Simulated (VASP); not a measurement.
# Ru (P6_3/mmc) in VASP: further runs

The runs below take Ru through single point, with r2SCAN.

All numbers are computed with VASP 6.6.1; they aren't measurements. Logs are shortened: lines on timing, memory, paths and dates and some standing lists are left out, and cuts for length are marked.

### 1 The cell of the first run

Symmetry: P6_3/mmc, No. 194, hexagonal system. The conventional cell has a = 2.415 Å, b = 2.415 Å, c = 3.847 Å, α = 90.00°, β = 90.00°, γ = 120.00°. Within 3.1 Å of Ru (site symmetry -6m2) lie 12 Ru at 2.38 to 2.42 Å.

### 2 Single point, r2SCAN

POSCAR

```
Ru
1.0
    2.4151372778      0.0000000000      0.0000000000
   -1.2075686389      2.0915702362      0.0000000000
    0.0000000000      0.0000000000      3.8467546829
Ru
2
Direct
    0.3333333333      0.6666666667      0.2500000000
    0.6666666667      0.3333333333      0.7500000000
```

INCAR.step1

```
ALGO     = Normal         # electronic algorithm
EDIFF    = 1E-5           # SCF threshold, eV
ENCUT    = 620            # plane-wave cutoff, eV
GGA      = PE             # functional
GGA_COMPAT= F            
ISMEAR   = -1             # smearing method
LASPH    = T              # aspherical terms in the spheres
LCHARG   = F              # write CHGCAR
LREAL    = F              # projectors in reciprocal space
LWAVE    = T              # write WAVECAR
NBANDS   = 23             # bands
NELM     = 120            # most SCF steps
PREC     = Accurate       # precision mode
SIGMA    = 0.08           # smearing width, eV
```

INCAR.step2

```
ALGO     = Normal         # electronic algorithm
EDIFF    = 1E-6           # SCF threshold, eV
ENCUT    = 620            # plane-wave cutoff, eV
GGA_COMPAT= F            
ISIF     = 2              # what is computed and relaxed
ISMEAR   = -1             # smearing method
ISTART   = 1            
LASPH    = T              # aspherical terms in the spheres
LCHARG   = F              # write CHGCAR
LMIXTAU  = T            
LREAL    = F              # projectors in reciprocal space
LWAVE    = F              # write WAVECAR
METAGGA  = R2SCAN         # meta-GGA
NBANDS   = 23             # bands
NELM     = 120            # most SCF steps
PREC     = Accurate       # precision mode
SIGMA    = 0.08           # smearing width, eV
```

KPOINTS

```
k-points
0
Gamma
  16 16 9
```

Potentials or basis: VASP PAW PBE potentials, release 64 (Ru_sv).

Started as:

```sh
cat potpaw_PBE.64/Ru_sv/POTCAR > POTCAR
cp INCAR.step1 INCAR
mpirun -np 1 vasp_std > vasp.out
cp INCAR.step2 INCAR
mpirun -np 1 vasp_std > vasp.out
```

OUTCAR:

```text
EDIFF = 1E-6
   ENCUT = 620
   ISIF = 2
   ISMEAR = -1
   ISTART = 1
   LASPH = T
   LREAL = F
   METAGGA = R2SCAN
   NELM = 120
   PREC = Accurate

 ion  position               nearest neighbor table
   1  0.333  0.667  0.250-   2 2.38   2 2.38   2 2.38   2 2.38   2 2.38   2 2.38
   2  0.667  0.333  0.750-   1 2.38   1 2.38   1 2.38   1 2.38   1 2.38   1 2.38

  LATTYP: Found a hexagonal cell.
 ALAT       =     2.4151372778
 C/A-ratio  =     1.5927685429

  Lattice vectors:

 A1 = (   2.4151372778,   0.0000000000,   0.0000000000)
 A2 = (  -1.2075686389,   2.0915702362,   0.0000000000)
 A3 = (   0.0000000000,   0.0000000000,   3.8467546829)

Analysis of symmetry for initial positions (statically):
=====================================================================
 Subroutine PRICEL returns:
 Original cell was already a primitive cell.

 Routine SETGRP: Setting up the symmetry group for a
 hexagonal supercell.

 Subroutine GETGRP returns: Found 24 space group operations
 (whereof 12 operations were pure point group operations)
 out of a pool of 24 trial point group operations.

The static configuration has the point symmetry D_3d.
 The point group associated with its full space group is D_6h.

Analysis of symmetry for dynamics (positions and initial velocities):
=====================================================================
 Subroutine PRICEL returns:
 Original cell was already a primitive cell.

 Routine SETGRP: Setting up the symmetry group for a
 hexagonal supercell.

 Subroutine GETGRP returns: Found 24 space group operations
 (whereof 12 operations were pure point group operations)
 out of a pool of 24 trial point group operations.

The dynamic configuration has the point symmetry D_3d.
 The point group associated with its full space group is D_6h.

 Subroutine INISYM returns: Found 24 space group operations
 (whereof 12 operations are pure point group operations),
 and found     1 'primitive' translations

----------------------------------------------------------------------------------------

                                     Primitive cell

  volume of cell :      19.4316

  direct lattice vectors                    reciprocal lattice vectors
     2.415137278  0.000000000  0.000000000     0.414055138  0.239054846  0.000000000
    -1.207568639  2.091570236  0.000000000     0.000000000  0.478109691  0.000000000
     0.000000000  0.000000000  3.846754683     0.000000000  0.000000000  0.259959390

  length of vectors
     2.415137278  2.415137278  3.846754683     0.478109691  0.478109691  0.259959390

  position of ions in fractional coordinates (direct lattice)
     0.333333333  0.666666667  0.250000000
     0.666666667  0.333333333  0.750000000

  ion indices of the primitive-cell ions
   primitive index   ion index
                 1           1
                 2           2

----------------------------------------------------------------------------------------

 KPOINTS: k-points

Automatic generation of k-mesh.
 Grid dimensions read from file:
 generate k-points for:   16   16    9

 Generating k-lattice:

  Cartesian coordinates                     Fractional coordinates (reciprocal lattice)
     0.025878446  0.014940928  0.000000000     0.062500000  0.000000000  0.000000000
     0.000000000  0.029881856  0.000000000     0.000000000  0.062500000  0.000000000
     0.000000000  0.000000000  0.028884377     0.000000000  0.000000000  0.111111111

  Length of vectors
     0.029881856  0.029881856  0.028884377

  Shift w.r.t. Gamma in fractional coordinates (k-lattice)
     0.000000000  0.000000000  0.000000000

 Subroutine IBZKPT returns following result:
 ===========================================

 Found    150 irreducible k-points:

 Following reciprocal coordinates:
            Coordinates               Weight
  0.000000  0.000000  0.000000      1.000000
  0.062500 -0.000000  0.000000      6.000000
  0.125000 -0.000000  0.000000      6.000000
  0.187500 -0.000000  0.000000      6.000000
  0.250000 -0.000000  0.000000      6.000000
  0.312500 -0.000000  0.000000      6.000000
[... 16 lines left out ...]
  0.187500  0.187500  0.000000      6.000000
  0.250000  0.187500  0.000000     12.000000
 [... further k-points ...]
   k-points           NKPTS =    150   k-points in BZ     NKDIM =    150   number of bands    NBANDS=     23
   number of dos      NEDOS =    301   number of ions     NIONS =      2
   total plane-waves  NPLWV =  12800
   dimension x,y,z NGX =    20 NGY =   20 NGZ =   32
   dimension x,y,z NGXF=    40 NGYF=   40 NGZF=   64
   ions per type =               2
   NGX,Y,Z   is equivalent  to a cutoff of  13.77, 13.77, 13.83 a.u.
   NGXF,Y,Z  is equivalent  to a cutoff of  27.53, 27.53, 27.66 a.u.
 SYSTEM =  unknown system
   PREC   = accura    normal or accurate (medium, high low for compatibility)
   ISTART =      1    job   : 0-new  1-cont  2-samecut
   ICHARG =      0    charge: 1-file 2-atom 10-const
   ISPIN  =      1    spin polarized calculation?
   LNONCOLLINEAR =      F non collinear calculations
   LSORBIT =      F    spin-orbit coupling
   LASPH  =      T    aspherical Exc in radial PAW
   ENCUT  =  620.0 eV  45.57 Ry    6.75 a.u.   4.90  4.90  7.81*2*pi/ulx,y,z
   NELM   =    120;   NELMIN=  2; NELMDL=  0     # of ELM steps
   EDIFF  = 0.1E-05   stopping-criterion for ELM
   LREAL  =      F    real-space projection
   EDIFFG = 0.1E-04   stopping-criterion for IOM
   NSW    =      0    number of steps for IOM
   IBRION =     -1    ionic relax: 0-MD 1-quasi-New 2-CG
   NFREE  =      0    steps in history (QN), initial steepest desc. (CG)
   ISIF   =      2    stress and relaxation
   ISYM   =      2    0-nonsym 1-usesym 2-fastsym
   POTIM  = 0.5000    time-step for ionic-motion
   TEBEG  =    0.0;   TEEND  =   0.0 temperature during run
   PSTRESS=    0.0 pullay stress
   NELECT =      32.0000    total number of electrons
   NUPDOWN=      -1.0000    fix difference up-down
   EMIN   =  10.00;   EMAX   =-10.00  energy-range for DOS
   EFERMI =   0.00;   METHOD = LEGACY
   ISMEAR =    -1;   SIGMA  =   0.08  broadening in eV -4-tet -1-fermi 0-gaus
   EFERMI_NEDOS =   21; number of points for ismear=-14 and -15
   IALGO  =     38    algorithm
   IMIX   =      4    mixing-type and parameters
     AMIX     =   0.40;   BMIX     =  1.00
     AMIX_MAG =   1.60;   BMIX_MAG =  1.00
  volume/ion in A,a.u.               =       9.72        65.57
  Fermi-wavevector in a.u.,A,eV,Ry     =   1.933252  3.653317 50.851299  3.737465
  Thomas-Fermi vector in A             =   2.964819
   LORBIT       =      0    0 simple, 1 ext, 2 COOP (PROOUT), +10 PAW based schemes
   METAGGA = R2SCAN    functional components
   LHFCALC =     F    Hartree Fock is set to
   AEXX    =    0.0000 exact exchange contribution
   IVDW    =     0    specifies the selected vdW correction
   LEPSILON=     F    determine dielectric tensor
   LRPA    =     F    only Hartree local field effects (RPA)
 non-spin polarized calculation
  energy-cutoff  :      620.00
  volume of cell :       19.43
 maximum number of plane-waves:       699
 NGX is ok and might be reduce to    20

 number of electron      32.0000005 magnetization

 Free energy of the ion-electron system (eV)
  ---------------------------------------------------
  ext. energy  EPLUGINS =         0.00000000
  ---------------------------------------------------
  free energy    TOTEN  =       -46.78894325 eV

  energy without entropy =      -46.76816086  energy(sigma->0) =      -46.77855205

 E-fermi :  23.2064     XC(G=0): -18.0559

 val. band max:       23.2024853728   @ k =   0.5000  -0.0000   0.4444
 cond. band min:      23.2353544315   @ k =   0.3125   0.1250   0.2222
 fundamental gap:      0.0328690587
 Fermi energy:        23.2063623683

 k-point     1 :       0.0000    0.0000    0.0000
  band No.  band energies     occupation
      1     -53.4111      2.00000
      2     -52.5975      2.00000
      3     -24.0795      2.00000
      4     -21.2691      2.00000
      5     -21.2691      2.00000
      6     -20.8041      2.00000
[... 15 lines left out ...]
     22      38.4338      0.00000
     23      40.9224      0.00000

 k-point     2 :       0.0625   -0.0000    0.0000
  band No.  band energies     occupation
      1     -53.3880      2.00000
      2     -52.5874      2.00000
      3     -24.0407      2.00000
      4     -21.3641      2.00000
      5     -21.3000      2.00000
      6     -20.8998      2.00000
[... 15 lines left out ...]
     22      38.5669      0.00000
     23      41.2113      0.00000

 k-point     3 :       0.1250   -0.0000    0.0000
  band No.  band energies     occupation
      1     -53.3212      2.00000
      2     -52.5591      2.00000
      3     -23.9269      2.00000
      4     -21.6330      2.00000
      5     -21.3855      2.00000
      6     -21.1670      2.00000
[... 15 lines left out ...]
     22      39.9014      0.00000
     23      41.9307      0.00000

 k-point     4 :       0.1875   -0.0000    0.0000
  band No.  band energies     occupation
      1     -53.2180      2.00000
      2     -52.5187      2.00000
      3     -23.7460      2.00000
      4     -22.0301      2.00000
      5     -21.5530      2.00000
      6     -21.5074      2.00000
[... 15 lines left out ...]
     22      41.6478      0.00000
     23      42.1321      0.00000

 k-point     5 :       0.2500   -0.0000    0.0000
  band No.  band energies     occupation
      1     -53.0899      2.00000
      2     -52.4755      2.00000
      3     -23.5112      2.00000
      4     -22.4898      2.00000
      5     -21.9895      2.00000
      6     -21.6444      2.00000
[... 434 lines left out ...]
 k-point    22 :       0.4375    0.1250    0.0000
  band No.  band energies     occupation
      1     -52.6507      2.00000
      2     -52.4243      2.00000
      3     -23.5477      2.00000
      4     -22.9655      2.00000
      5     -22.5482      2.00000
      6     -22.1812      2.00000
[... 15 lines left out ...]
     22      38.8746      0.00000
     23      38.9583      0.00000

 k-point    23 :       0.1875    0.1875    0.0000
  band No.  band energies     occupation
      1     -52.9198      2.00000
      2     -52.4321      2.00000
      3     -23.1766      2.00000
      4     -22.6902      2.00000
      5     -22.6729      2.00000
      6     -21.7761      2.00000
[... 15 lines left out ...]
     22      40.9935      0.00000
     23      41.0896      0.00000

 k-point    24 :       0.2500    0.1875    0.0000
  band No.  band energies     occupation
      1     -52.7986      2.00000
      2     -52.4157      2.00000
      3     -23.0297      2.00000
      4     -22.9148      2.00000
      5     -22.8038      2.00000
      6     -21.9950      2.00000
[... 15 lines left out ...]
     22      39.1629      0.00000
     23      39.3378      0.00000

 [... further k-points ...]

------------------------ aborting loop because EDIFF is reached ----------------------------------------

  FORCE on cell =-STRESS in cart. coord.  units (eV):
  Direction    XX          YY          ZZ          XY          YZ          ZX
  --------------------------------------------------------------------------------------
  -------------------------------------------------------------------------------------
  Total       28.9880250     28.9880250     28.9930812      0.0000000      0.0000000      0.0000000
  in kB     2390.1240646   2390.1240646   2390.5409560      0.0000000      0.0000000      0.0000000
  external PRESSURE =    2390.2630284 kB  Pullay stress =       0.0000000 kB

 VOLUME and BASIS-vectors are now :
 -----------------------------------------------------------------------------
  energy-cutoff  :      620.00
  volume of cell :       19.43
      direct lattice vectors                 reciprocal lattice vectors
     2.415137278  0.000000000  0.000000000     0.414055138  0.239054846  0.000000000
    -1.207568639  2.091570236  0.000000000     0.000000000  0.478109691  0.000000000
     0.000000000  0.000000000  3.846754683     0.000000000  0.000000000  0.259959390

 POSITION                                       TOTAL-FORCE (eV/Angst)
 -----------------------------------------------------------------------------------
     -0.00000      1.39438      0.96169        -0.000000      0.000000      0.000000
      1.20757      0.69719      2.88507         0.000000     -0.000000      0.000000
 -----------------------------------------------------------------------------------
    total drift:                                0.000000     -0.000000      0.000000

  FREE ENERGIE OF THE ION-ELECTRON SYSTEM (eV)
  ---------------------------------------------------
  free  energy   TOTEN  =       -46.7889432491 eV

  energy  without entropy=      -46.7681608569  energy(sigma->0) =      -46.77855205
```

Run time: 3 min. Hardware: 1 thread of AMD EPYC 7R13 (Zen 3), shared host; peak memory 0.16 GiB.

Results:

| Item | Value |
| --- | --- |
| Free energy | -46.7889 eV |
| Pressure | 239.0 GPa |
| Band gap on the k mesh | zero (bands 16 and 17 overlap by 5.61 eV) |

Levels at points of the mesh, in eV from the Fermi level:
```tsv
k point	band 14	band 15	band 16	band 17	band 18	band 19
(0.00, 0.00, 0.00)	-3.42	-3.42	-2.44	-2.44	1.80	1.80
(0.50, 0.00, 0.00)	-2.49	-2.22	2.48	3.21	3.25	6.72
```

Caveat: the cell stands under pressure; the PAW data sets were made with another functional, which shifts forces and pressure a little.

[end of part 1 of 2]

The gap in the log of VASP goes by the Fermi energy; the results here count the filled bands.